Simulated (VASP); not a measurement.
Input of a VASP 6.6.1 run:

Contents of INCAR:

```
ALGO = Normal
EDIFF = 1E-7
ENCUT = 520
GGA = PE
ISIF = 2
ISMEAR = -1
LASPH = True
LCHARG = False
LREAL = Auto
LUSENCCL = False
LWAVE = False
NBANDS = 534
NELECT = 874.0
NELM = 100
PREC = Accurate
SIGMA = 0.01
```

The input KPOINTS:

```
k-points
0
Gamma
  1 1 1
```

POSCAR

```
Al72AgO108
1.0
   -7.2118252900     12.4912478100      0.0000000000
  -14.4236505700      0.0000000000      0.0000000000
   -4.8078835200      2.7758328500      8.7484141900
Al O Ag
72 108 1
Direct
    0.1212868907      0.1144406662      0.4704358882
    0.0514106085      0.0473487540      0.2768510895
    0.2792368187      0.2855448381      0.2260426812
    0.2164047250      0.2156053685      0.0288612307
    0.1203187781      0.1156686321      0.9716911906
    0.0529750677      0.0447843437      0.7780278634
[... 173 lines left out ...]
    0.9161722468      0.8135368550      0.8759088029
    0.5933641099      0.3773699492     -0.1450138245
```

Potentials or basis: VASP PAW PBE potentials, release 64 (Al, O, Ag).

Run with:

```bash
$ cat potpaw_PBE.64/Al/POTCAR potpaw_PBE.64/O/POTCAR potpaw_PBE.64/Ag/POTCAR > POTCAR
$ mpirun -np 1 vasp_gam > vasp.out
```

Predict the largest force.

0.041 eV/Å.

Caveat: the k points lie up to 0.72 Å⁻¹ apart; the cell carries a net charge on a neutralising background, which shifts energy and pressure.

Timing: the PBE single point behind this (181 atoms in its input) took 4.9 min on one NVIDIA H100 GPU, with one MPI rank of AMD EPYC 7R13 (Zen 3). The host and GPU were shared, so the time is rough.
